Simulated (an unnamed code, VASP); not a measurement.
**ScAl7N8: VASP beside the unnamed code**

```
Al Sc N
1.0
     6.40268    0.00000    0.00000
    -3.20134    5.54488    0.00000
     0.00000    0.00000   10.09987
Al Sc N
14 2 16
Direct
  0.33650 0.16350 0.25057
  0.33650 0.16350 0.75057
  0.16825 0.83413 0.99921
  0.33650 0.67300 0.25057
  0.16825 0.83413 0.49921
  0.33650 0.67300 0.75057
  0.66587 0.33175 0.99921
  0.82700 0.16350 0.25057
  0.66587 0.33175 0.49921
  0.82700 0.16350 0.75057
  0.66587 0.83413 0.99921
  0.83333 0.66667 0.24884
  0.66587 0.83413 0.49921
  0.83333 0.66667 0.74884
  0.16667 0.33333 0.99543
  0.16667 0.33333 0.49543
  0.16667 0.33333 0.20742
  0.34393 0.15607 0.43873
  0.16667 0.33333 0.70742
  0.34393 0.15607 0.93873
  0.16541 0.83270 0.18999
  0.34393 0.68785 0.43873
  0.16541 0.83270 0.68999
  0.34393 0.68785 0.93873
  0.66730 0.33459 0.18999
  0.81215 0.15607 0.43873
  0.66730 0.33459 0.68999
  0.81215 0.15607 0.93873
  0.66730 0.83270 0.18999
  0.83333 0.66667 0.44080
  0.66730 0.83270 0.68999
  0.83333 0.66667 0.94080
```

Alike in both runs: functional PBE; k mesh 4 × 4 × 3; no spin polarisation.

The unnamed code relaxed the structure, and its values are those at the end. VASP's run is a single point on that final structure, the one shown.

```csv
,VASP,unnamed code
version,VASP 6.6.1,unnamed code
potentials or method,"VASP PAW PBE potentials, release 64 (Al, Sc_sv, N)","scalar-relativistic, plane waves, PAW"
plane-wave cutoff (eV),520,420
occupations,"gaussian, width 0.01 eV",fixed
valence electrons in the cell,144,144
```

VASP gave:

- gap on the k mesh at the Fermi level (eV): 3.78
- least direct gap on the mesh (eV): 3.78
- pressure (GPa): -2.0
- rms of the force components (eV/Å): 0.018

**Question.** Estimate the unnamed code's values.

**Answer.** gap on the k mesh at the Fermi level (eV): 3.77; least direct gap on the mesh (eV): 3.77; pressure (GPa): -1.9; rms of the force components (eV/Å): 0.000.

The unnamed code's warnings: stress scf threshold loose.

Run times:

|  | VASP | unnamed code |
| --- | --- | --- |
| wall time | not given | 39 s |
| run on | 1 core | 8 threads |
| processor | Intel Xeon Platinum 8375C (Ice Lake) | Intel Xeon Platinum 8259CL (Skylake/Cascade Lake) |
| launch command | `mpirun -np 1 vasp_std > vasp.out` | `dft run input.yaml --threads 8 --pin off --max-ram 20480MiB --backend cpu --events-out ev --progress --plain --runs-dir out` |

Each run was timed once on a shared host, so it is rough. The unnamed code's time covers its whole relaxation, of 5 steps. The unnamed code was a development build. These times show the scale of the cost.
